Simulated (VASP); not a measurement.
Runs of VASP 6.6.1 on ThAs. The structure is that of space group P4_2/mmc (No. 131), or close to it. The cells are those of the table. 

| task | cell | k mesh | cutoff (eV) | gap on the mesh (eV) | pressure (GPa) | relaxed volume (Å³/atom) |
| --- | --- | --- | --- | --- | --- | --- |
| single point | a = 5.181, b = 5.181, c = 6.451 Å, 4 atoms | 4 × 4 × 4 | 520 | none | -8.9 | - |
| relaxation of shape and atoms at fixed volume | relaxed from a = 4.256, b = 4.256, c = 7.463 Å, 4 atoms | 8 × 8 × 4 | 600 | none | -0.4 | (a) |
| single point | a = 4.176, b = 4.176, c = 7.669 Å, 4 atoms | 8 × 8 × 4 | 520 | none | 0.2 | - |
| relaxation of shape and atoms at fixed volume | relaxed from a = 4.163, b = 4.163, c = 7.718 Å, 4 atoms | 8 × 8 × 4 | 600 | none | 0.2 | 33.44 |
| single point | a = 4.223, b = 4.223, c = 7.581 Å, 4 atoms | 8 × 8 × 4 | 520 | none | -0.2 | - |

Alike in all rows: level LDA; potentials or basis VASP PAW LDA potentials, release 64 (Th, As); no spin polarisation; smearing gaussian 0.05 eV.

**Question.** Fill in the values left out.

**Answer.** (a) 33.80.

Caveats: spin-orbit coupling is left out, which moves the levels of the heavy elements; the stress differs along the axes, from -11 to -5 GPa (at least some runs).

A k mesh can miss the band edges, and the runs leave out spin-orbit coupling on As, Th.

A gap of «none» marks levels without a gap at the run's occupations.

Wall-clock times with 4 atoms in the input: LDA single point (3 runs), 55 s to 1.8 min each; LDA cell relaxation (2 runs), 3.3 to 3.4 min each. They ran on one MPI rank of AMD EPYC 9R45 (Zen 5) or Intel Xeon Platinum 8488C (Sapphire Rapids). Launch command: `mpirun -np 1 vasp_std > vasp.out`. Each time covers all that its run computed. The hosts were shared, so the times are rough.
